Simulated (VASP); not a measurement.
A run of VASP 6.6.1:

Contents of POSCAR:

```
CdS
1.0
    0.0000000000      2.9632110598      2.9632110598
    2.9632110598      0.0000000000      2.9632110598
    2.9632110598      2.9632110598      0.0000000000
Cd S
1 1
Direct
    0.0000000000      0.0000000000      0.0000000000
    0.2500000000      0.2500000000      0.2500000000
```

INCAR.step1

```
SYSTEM = CdS
ALGO     = Normal         ! electronic algorithm
EDIFF    = 1E-6           ! SCF threshold, eV
ENCUT    = 400            ! plane-wave cutoff, eV
GGA      = PE             ! functional
GGA_COMPAT= .FALSE.      
ISIF     = 2              ! what is computed and relaxed
ISMEAR   = 0              ! smearing method
LASPH    = .TRUE.         ! aspherical terms in the spheres
LCHARG   = .TRUE.         ! write CHGCAR
LORBIT   = 11             ! projections on sites
LREAL    = .FALSE.        ! projectors in reciprocal space
LWAVE    = .FALSE.        ! write WAVECAR
NBANDS   = 16             ! bands
NEDOS    = 2001           ! points of the DOS
NELM     = 120            ! most SCF steps
PREC     = Accurate       ! precision mode
SIGMA    = 0.02           ! smearing width, eV
```

KPOINTS.step1

```
k-points
0
G
  8 8 8
  0 0 0
```

File INCAR.step2:

```
SYSTEM = CdS
ALGO     = Normal         ! electronic algorithm
EDIFF    = 1E-6           ! SCF threshold, eV
ENCUT    = 400            ! plane-wave cutoff, eV
GGA      = PE             ! functional
GGA_COMPAT= .FALSE.      
ICHARG   = 11             ! starting density
ISIF     = 2              ! what is computed and relaxed
ISMEAR   = -5             ! smearing method
LASPH    = .TRUE.         ! aspherical terms in the spheres
LCHARG   = .FALSE.        ! write CHGCAR
LORBIT   = 11             ! projections on sites
LREAL    = .FALSE.        ! projectors in reciprocal space
LWAVE    = .FALSE.        ! write WAVECAR
NBANDS   = 16             ! bands
NEDOS    = 2001           ! points of the DOS
NELM     = 120            ! most SCF steps
PREC     = Accurate       ! precision mode
SIGMA    = 0.02           ! smearing width, eV
```

KPOINTS.step2

```
k-points
0
G
  12 12 12
  0 0 0
```

Potentials or basis: VASP PAW PBE potentials, release 64 (Cd, S).

Launch:

```sh
$ cat potpaw_PBE.64/Cd/POTCAR potpaw_PBE.64/S/POTCAR > POTCAR
$ cp INCAR.step1 INCAR
$ cp KPOINTS.step1 KPOINTS
$ mpirun -np 1 vasp_std > vasp.out
$ cp INCAR.step2 INCAR
$ cp KPOINTS.step2 KPOINTS
$ mpirun -np 1 vasp_std > vasp.out
```

Hardware: 1 thread of Intel(R) Xeon(R) Processor (Emerald Rapids) (shared host).

Problem. How long does it take, and how much memory?

Solution. Wall time 41 s on 1 thread of Intel(R) Xeon(R) Processor (Emerald Rapids) (shared host), peak memory 0.17 GiB. Counts: k points 72.
